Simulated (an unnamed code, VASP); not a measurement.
## Two plane-wave programs on V

```
V
1.0
     2.38079    0.00000    0.00000
     0.00000    2.38079    0.00000
     0.00000    0.00000    2.38079
V
1
Cartesian
  0.0000 0.0000 0.0000
```

Alike in both runs: functional LDA; k mesh 13 × 13 × 13; occupations fermi-dirac, width 0.1 eV; no spin polarisation.

The unnamed code relaxed the structure, and its values are those at the end. VASP's run is a single point on that final structure, the one shown.

|  | VASP | unnamed code |
| --- | --- | --- |
| version | VASP 6.6.1 | unnamed code |
| potentials or method | VASP PAW LDA potentials, release 64 (V_sv) | plane waves (420 eV) with PAW, scalar-relativistic |
| plane-wave cutoff (eV) | 500 | 420 |
| valence electrons in the cell | 13 | 13 |

VASP gave:

```
pressure (GPa) : 0.5
```

Question: What did the unnamed code give for the same quantities?

Answer: Pressure (GPa): 0.0.

The unnamed code warns that its potentials were made for another functional, while VASP's fit it. LDA's correlation is that of Perdew and Zunger in VASP and of Perdew and Wang (1992) in the unnamed code.
